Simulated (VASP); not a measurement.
# Mg6NO6 in VASP: single point with PBE

Aim: the single point of Mg6NO6 with PBE.

Everything below comes from runs of VASP 6.6.1. Logs are shortened: lines on timing, memory, paths and dates and some standing lists are left out, and cuts for length are marked.

## Step 1: The cell of the first run

The cell holds a slab with vacuum, 26 atoms: a = 6.017 Å, b = 6.017 Å, c = 20.880 Å, α = 90.00°, β = 90.00°, γ = 90.00°.

## Step 2: Single point, PBE

File INCAR:

```
SYSTEM = Mg6NO6
PREC = Accurate ; ENCUT = 620
EDIFF = 1E-6 ; ISMEAR = 0
SIGMA = 0.05 ; LREAL = Auto
LASPH = .TRUE. ; NELM = 120
ALGO = Normal ; ISIF = 2
LWAVE = .FALSE. ; LCHARG = .FALSE.
LDIPOL = .TRUE. ; IDIPOL = 3
DIPOL = 0.5 0.5 0.319 ; GGA = PE
NBANDS = 120 ; GGA_COMPAT = .FALSE.
NELMDL = -8
```

File KPOINTS:

```
regular mesh
0
G
  5 5 1
  0 0 0
```

File POSCAR:

```
Mg6NO6
1.0
    6.0171792582      0.0000000000      0.0000000000
    0.0000000000      6.0171792582      0.0000000000
    0.0000000000      0.0000000000     20.8799623436
Mg O N
12 12 2
Direct
    0.2500000000      0.2500000000      0.1915712267
    0.2500000000      0.7500000000      0.1915712267
    0.7500000000      0.2500000000      0.1915712267
    0.7500000000      0.7500000000      0.1915712267
    0.0000000000      0.0000000000      0.2936999204
    0.0000000000      0.5000000000      0.2936999204
    0.5000000000      0.0000000000      0.2936999204
    0.5000000000      0.5000000000      0.2936999204
    0.2500000000      0.2500000000      0.3942063725
    0.2500000000      0.7500000000      0.3942063725
    0.7500000000      0.2500000000      0.3942063725
    0.7500000000      0.7500000000      0.3942063725
    0.0000000000      0.0000000000      0.1915712267
    0.0000000000      0.5000000000      0.1915712267
    0.5000000000      0.0000000000      0.1915712267
    0.5000000000      0.5000000000      0.1915712267
    0.2500000000      0.2500000000      0.2932336620
    0.2500000000      0.7500000000      0.2932336620
    0.7500000000      0.2500000000      0.2932336620
    0.7500000000      0.7500000000      0.2932336620
    0.0000000000      0.0000000000      0.3965506358
    0.0000000000      0.5000000000      0.3965506358
    0.5000000000      0.0000000000      0.3965506358
    0.5000000000      0.5000000000      0.3965506358
    0.0625000000      0.0625000000      0.5936149816
    0.0625000000      0.0625000000      0.6464006586
```

Potentials or basis: VASP PAW PBE potentials, release 64 (Mg_sv, O, N).

On the command line:

```
cat potpaw_PBE.64/Mg_sv/POTCAR potpaw_PBE.64/O/POTCAR potpaw_PBE.64/N/POTCAR > POTCAR
mpirun -np 1 vasp_std > vasp.out
```

OUTCAR:

```text
SYSTEM = Mg6NO6
   PREC = Accurate
   ENCUT = 620
   EDIFF = 1E-6
   ISMEAR = 0
   LREAL = Auto
   LASPH = .TRUE.
   NELM = 120
   ISIF = 2
   GGA = PE
   NELMDL = -8

 ion  position               nearest neighbor table
   1  0.250  0.250  0.192-  17 2.12  14 2.13  15 2.13  16 2.13  13 2.13
   2  0.250  0.750  0.192-  18 2.12  14 2.13  15 2.13  16 2.13  13 2.13
   3  0.750  0.250  0.192-  19 2.12  14 2.13  15 2.13  16 2.13  13 2.13
   4  0.750  0.750  0.192-  20 2.12  14 2.13  15 2.13  16 2.13  13 2.13
   5  0.000  0.000  0.294-  17 2.13  18 2.13  19 2.13  20 2.13
   6  0.000  0.500  0.294-  17 2.13  18 2.13  19 2.13  20 2.13
   7  0.500  0.000  0.294-  17 2.13  18 2.13  19 2.13  20 2.13
   8  0.500  0.500  0.294-  17 2.13  18 2.13  19 2.13  20 2.13
   9  0.250  0.250  0.394-  17 2.11
  10  0.250  0.750  0.394-  18 2.11
  11  0.750  0.250  0.394-  19 2.11
  12  0.750  0.750  0.394-  20 2.11
  13  0.000  0.000  0.192-   1 2.13   2 2.13   3 2.13   4 2.13
  14  0.000  0.500  0.192-   1 2.13   2 2.13   3 2.13   4 2.13
  15  0.500  0.000  0.192-   1 2.13   2 2.13   3 2.13   4 2.13
  16  0.500  0.500  0.192-   1 2.13   2 2.13   3 2.13   4 2.13
  17  0.250  0.250  0.293-   9 2.11   1 2.12   6 2.13   7 2.13   8 2.13   5 2.13
  18  0.250  0.750  0.293-  10 2.11   2 2.12   6 2.13   7 2.13   8 2.13   5 2.13
  19  0.750  0.250  0.293-  11 2.11   3 2.12   6 2.13   7 2.13   8 2.13   5 2.13
  20  0.750  0.750  0.293-  12 2.11   4 2.12   6 2.13   7 2.13   8 2.13   5 2.13
  21  0.000  0.000  0.397-
  22  0.000  0.500  0.397-
  23  0.500  0.000  0.397-
  24  0.500  0.500  0.397-
  25  0.062  0.062  0.594-  26 1.10
  26  0.062  0.062  0.646-  25 1.10

  LATTYP: Found a simple tetragonal cell.
 ALAT       =     6.0171792582
 C/A-ratio  =     3.4700582196

  Lattice vectors:

 A1 = (   6.0171792582,   0.0000000000,   0.0000000000)
 A2 = (   0.0000000000,   6.0171792582,   0.0000000000)
 A3 = (   0.0000000000,   0.0000000000,  20.8799623436)

Analysis of symmetry for initial positions (statically):
=====================================================================
 Subroutine PRICEL returns:
 Original cell was already a primitive cell.

 Routine SETGRP: Setting up the symmetry group for a
 simple tetragonal supercell.

 Subroutine GETGRP returns: Found  2 space group operations
 (whereof  2 operations were pure point group operations)
 out of a pool of 16 trial point group operations.

The static configuration has the point symmetry C_1h.

Analysis of symmetry for dynamics (positions and initial velocities):
=====================================================================
 Subroutine PRICEL returns:
 Original cell was already a primitive cell.

 Routine SETGRP: Setting up the symmetry group for a
 simple tetragonal supercell.

 Subroutine GETGRP returns: Found  2 space group operations
 (whereof  2 operations were pure point group operations)
 out of a pool of 16 trial point group operations.

The dynamic configuration has the point symmetry C_1h.

 Subroutine INISYM returns: Found  2 space group operations
 (whereof  2 operations are pure point group operations),
 and found     1 'primitive' translations

----------------------------------------------------------------------------------------

                                     Primitive cell

  volume of cell :     755.9892

  direct lattice vectors                    reciprocal lattice vectors
     6.017179258  0.000000000  0.000000000     0.166190827  0.000000000  0.000000000
     0.000000000  6.017179258  0.000000000     0.000000000  0.166190827  0.000000000
     0.000000000  0.000000000 20.879962344     0.000000000  0.000000000  0.047892807

  length of vectors
     6.017179258  6.017179258 20.879962344     0.166190827  0.166190827  0.047892807

  position of ions in fractional coordinates (direct lattice)
     0.250000000  0.250000000  0.191571227
     0.250000000  0.750000000  0.191571227
     0.750000000  0.250000000  0.191571227
     0.750000000  0.750000000  0.191571227
     0.000000000  0.000000000  0.293699920
     0.000000000  0.500000000  0.293699920
[... 18 lines left out ...]
     0.062500000  0.062500000  0.593614982
     0.062500000  0.062500000  0.646400659

  ion indices of the primitive-cell ions
   primitive index   ion index
                 1           1
                 2           2
                 3           3
                 4           4
                 5           5
                 6           6
[... 18 lines left out ...]
                25          25
                26          26

----------------------------------------------------------------------------------------

 KPOINTS: regular mesh

Automatic generation of k-mesh.
 Grid dimensions read from file:
 generate k-points for:    5    5    1

 Generating k-lattice:

  Cartesian coordinates                     Fractional coordinates (reciprocal lattice)
     0.033238165  0.000000000  0.000000000     0.200000000  0.000000000  0.000000000
     0.000000000  0.033238165  0.000000000     0.000000000  0.200000000  0.000000000
     0.000000000  0.000000000  0.047892807     0.000000000  0.000000000  1.000000000

  Length of vectors
     0.033238165  0.033238165  0.047892807

  Shift w.r.t. Gamma in fractional coordinates (k-lattice)
     0.000000000  0.000000000  0.000000000

 Subroutine IBZKPT returns following result:
 ===========================================

 Found      9 irreducible k-points:

 Following reciprocal coordinates:
            Coordinates               Weight
  0.000000  0.000000  0.000000      1.000000
  0.200000  0.000000  0.000000      4.000000
  0.400000  0.000000  0.000000      4.000000
  0.200000  0.200000  0.000000      2.000000
 -0.200000  0.200000  0.000000      2.000000
  0.400000  0.200000  0.000000      4.000000
 -0.200000  0.400000  0.000000      4.000000
  0.400000  0.400000  0.000000      2.000000
 -0.400000  0.400000  0.000000      2.000000
   k-points           NKPTS =      9   k-points in BZ     NKDIM =      9   number of bands    NBANDS=    120
   number of dos      NEDOS =    301   number of ions     NIONS =     26
   total plane-waves  NPLWV = 450000
   dimension x,y,z NGX =    50 NGY =   50 NGZ =  180
   dimension x,y,z NGXF=   100 NGYF=  100 NGZF=  360
   ions per type =              12  12   2
   NGX,Y,Z   is equivalent  to a cutoff of  13.81, 13.81, 14.33 a.u.
   NGXF,Y,Z  is equivalent  to a cutoff of  27.63, 27.63, 28.66 a.u.
 SYSTEM =  Mg6NO6
   PREC   = accura    normal or accurate (medium, high low for compatibility)
   ISTART =      0    job   : 0-new  1-cont  2-samecut
   ICHARG =      2    charge: 1-file 2-atom 10-const
   ISPIN  =      1    spin polarized calculation?
   LNONCOLLINEAR =      F non collinear calculations
   LSORBIT =      F    spin-orbit coupling
   LASPH  =      T    aspherical Exc in radial PAW
   ENCUT  =  620.0 eV  45.57 Ry    6.75 a.u.  12.22 12.22 42.39*2*pi/ulx,y,z
   NELM   =    120;   NELMIN=  2; NELMDL= -8     # of ELM steps
   EDIFF  = 0.1E-05   stopping-criterion for ELM
   LREAL  =      T    real-space projection
   EDIFFG = 0.1E-04   stopping-criterion for IOM
   NSW    =      0    number of steps for IOM
   IBRION =     -1    ionic relax: 0-MD 1-quasi-New 2-CG
   NFREE  =      0    steps in history (QN), initial steepest desc. (CG)
   ISIF   =      2    stress and relaxation
   ISYM   =      2    0-nonsym 1-usesym 2-fastsym
   POTIM  = 0.5000    time-step for ionic-motion
   TEBEG  =    0.0;   TEEND  =   0.0 temperature during run
   PSTRESS=    0.0 pullay stress
   NELECT =     202.0000    total number of electrons
   NUPDOWN=      -1.0000    fix difference up-down
   EMIN   =  10.00;   EMAX   =-10.00  energy-range for DOS
   EFERMI =   0.00;   METHOD = LEGACY
   ISMEAR =     0;   SIGMA  =   0.05  broadening in eV -4-tet -1-fermi 0-gaus
   EFERMI_NEDOS =   21; number of points for ismear=-14 and -15
   IALGO  =     38    algorithm
   IMIX   =      4    mixing-type and parameters
     AMIX     =   0.40;   BMIX     =  1.00
     AMIX_MAG =   1.60;   BMIX_MAG =  1.00
  volume/ion in A,a.u.               =      29.08       196.22
  Fermi-wavevector in a.u.,A,eV,Ry     =   1.054436  1.992594 15.127428  1.111835
  Thomas-Fermi vector in A             =   2.189596
   LORBIT       =      0    0 simple, 1 ext, 2 COOP (PROOUT), +10 PAW based schemes
   GGA     = PE    functional components
   LHFCALC =     F    Hartree Fock is set to
   AEXX    =    0.0000 exact exchange contribution
   IVDW    =     0    specifies the selected vdW correction
   LEPSILON=     F    determine dielectric tensor
   LRPA    =     F    only Hartree local field effects (RPA)
 non-spin polarized calculation
 Gauss-broadening in eV      SIGMA  =   0.05
  energy-cutoff  :      620.00
  volume of cell :      755.99
 maximum number of plane-waves:     26573
 NGX is ok and might be reduce to    50
   NGX = 25   NGY = 25   NGZ = 85

 dipolmoment           0.000000      0.000000     -0.020753 electrons x Angstroem

 number of electron     202.0000245 magnetization

 dipolmoment           0.000000      0.000000      0.079884 electrons x Angstroem

 Free energy of the ion-electron system (eV)
  ---------------------------------------------------
  ext. energy  EPLUGINS =         0.00000000
  ---------------------------------------------------
  free energy    TOTEN  =      -155.42742736 eV

  energy without entropy =     -155.42742736  energy(sigma->0) =     -155.42742736

 E-fermi :  -2.1926     XC(G=0):  -4.7038

 val. band max:       -2.4551106048   @ k =   0.0000   0.0000   0.0000
 cond. band min:       0.6413566545   @ k =   0.4000   0.0000   0.0000
 fundamental gap:      3.0964672594
 Fermi energy:        -2.1926137173

 k-point     1 :       0.0000    0.0000    0.0000
  band No.  band energies     occupation
      1     -75.3169      2.00000
      2     -75.3145      2.00000
      3     -75.3144      2.00000
      4     -75.3121      2.00000
      5     -75.1462      2.00000
      6     -75.1437      2.00000
[... 105 lines left out ...]
    112       4.3742      0.00000
    113       4.8318      0.00000
[... 926 lines left out ...]
    112       4.0522      0.00000
    113       4.3143      0.00000
 [bands above 113 left out]

------------------------ aborting loop because EDIFF is reached ----------------------------------------

 vacuum level on the upper side and lower side of the slab       (xc-potential included)        -0.064        -0.325

  FORCE on cell =-STRESS in cart. coord.  units (eV):
  Direction    XX          YY          ZZ          XY          YZ          ZX
  --------------------------------------------------------------------------------------
  -------------------------------------------------------------------------------------
  Total      -15.5496132    -15.5496132      1.0451378      0.0000391      0.0118113      0.0118112
  in kB      -32.9544875    -32.9544875      2.2149734      0.0000828      0.0250318      0.0250316
  external PRESSURE =     -21.2313339 kB  Pullay stress =       0.0000000 kB

 VOLUME and BASIS-vectors are now :
 -----------------------------------------------------------------------------
  energy-cutoff  :      620.00
  volume of cell :      755.99
      direct lattice vectors                 reciprocal lattice vectors
     6.017179258  0.000000000  0.000000000     0.166190827  0.000000000  0.000000000
     0.000000000  6.017179258  0.000000000     0.000000000  0.166190827  0.000000000
     0.000000000  0.000000000 20.879962344     0.000000000  0.000000000  0.047892807

 POSITION                                       TOTAL-FORCE (eV/Angst)
 -----------------------------------------------------------------------------------
      1.50429      1.50429      4.00000         0.000069      0.000069      0.391526
      1.50429      4.51288      4.00000         0.000076     -0.000099      0.391662
      4.51288      1.50429      4.00000        -0.000099      0.000076      0.391662
      4.51288      4.51288      4.00000        -0.000104     -0.000104      0.391784
      0.00000      0.00000      6.13244        -0.000448     -0.000448     -0.013287
      0.00000      3.00859      6.13244        -0.000217      0.000295     -0.021450
[... 18 lines left out ...]
      0.37607      0.37607     12.39466         0.005413      0.005413     -1.653169
      0.37607      0.37607     13.49682        -0.001800     -0.001800      1.657909
 -----------------------------------------------------------------------------------
    total drift:                                0.000359      0.000359      0.012619

  FREE ENERGIE OF THE ION-ELECTRON SYSTEM (eV)
  ---------------------------------------------------
  free  energy   TOTEN  =      -155.4274273620 eV

  energy  without entropy=     -155.4274273620  energy(sigma->0) =     -155.42742736

 vacuum level on the upper side and lower side of the slab         2.579         2.306
```

Wall time 22 min (1 thread of AMD EPYC 9R45 (Zen 5), shared host); peak memory 1.2 GiB.

Results:

| Quantity | Value |
| --- | --- |
| Free energy | -155.4274 eV |
| Largest force | 1.658 eV/Å |
| Band gap on the k mesh | 3.10 eV (least direct gap 3.15 eV) |

Forces in eV/Å, atoms in the order of the input:
```
Mg   0.000  0.000  0.392
Mg   0.000  0.000  0.392
Mg   0.000  0.000  0.392
Mg   0.000  0.000  0.392
Mg   0.000  0.000 -0.013
Mg   0.000  0.000 -0.021
Mg   0.000  0.000 -0.021
Mg   0.000  0.000 -0.025
Mg  -0.012 -0.012  0.028
Mg  -0.010  0.011  0.017
Mg   0.011 -0.010  0.017
Mg   0.010  0.010  0.011
O    0.000  0.000 -0.429
O    0.000  0.000 -0.429
O    0.000  0.000 -0.429
O    0.000  0.000 -0.429
O    0.002  0.002  0.027
O    0.002 -0.002  0.026
O   -0.002  0.002  0.026
O   -0.003 -0.003  0.026
O   -0.004 -0.004 -0.011
O   -0.001  0.002  0.017
O    0.002 -0.001  0.017
O    0.001  0.001  0.024
N    0.005  0.005 -1.653
N   -0.002 -0.002  1.658
```

Caveat: the standard files for N, O and F lose accuracy on very short bonds.
